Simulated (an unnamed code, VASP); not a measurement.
## SiO2: VASP beside the unnamed code

```
CELL_PARAMETERS angstrom
4.15486 0.00000 0.00000
0.00000 4.15486 0.00000
0.00000 0.00000 2.66143
ATOMIC_POSITIONS crystal
Si 0.50000 0.50000 0.50000
Si 0.00000 0.00000 0.00000
O 0.69444 0.66652 0.78207
O 0.19444 0.80556 0.50000
O 0.30556 0.30556 0.00000
O 0.80556 0.19444 0.50000
```

Alike in both runs: task single point; functional LDA; k mesh 6 × 6 × 8; occupations gaussian, width 0.05 eV; no spin polarisation.

|  | VASP | unnamed code |
| --- | --- | --- |
| version | VASP 6.6.1 | unnamed code |
| potentials or method | VASP PAW LDA potentials, release 64 (Si, O), cutoff 600 eV | scalar-relativistic, plane waves, PAW |
| valence electrons in the cell | 32 | 32 |

|  | VASP | unnamed code | unnamed code less VASP |
| --- | --- | --- | --- |
| gap on the k mesh at the Fermi level (eV) | 4.73 | 4.74 | +0.007 |
| least direct gap on the mesh (eV) | 4.73 | 4.74 | +0.007 |
| rms of the force components (eV/Å) | 8.728 | 8.949 | +0.2208 |

The unnamed code warns that its potentials were made for another functional, while VASP's fit it. LDA's correlation is that of Perdew and Zunger in VASP and of Perdew and Wang (1992) in the unnamed code. Atom by atom the forces differ by 0.226 eV/Å (rms over components).

How long it took:

- unnamed code: 16 s of wall time on 2 threads of an Arm Neoverse N1, started by `dft run input.yaml --threads 2 --pin off --max-ram 4096MiB --backend cpu --events-out ev --progress --plain --runs-dir out`.

Each run was timed once on a host shared with other jobs, which can slow it. A run may also have computed things that aren't shown. The unnamed code was a development build. These times show the scale of the cost.
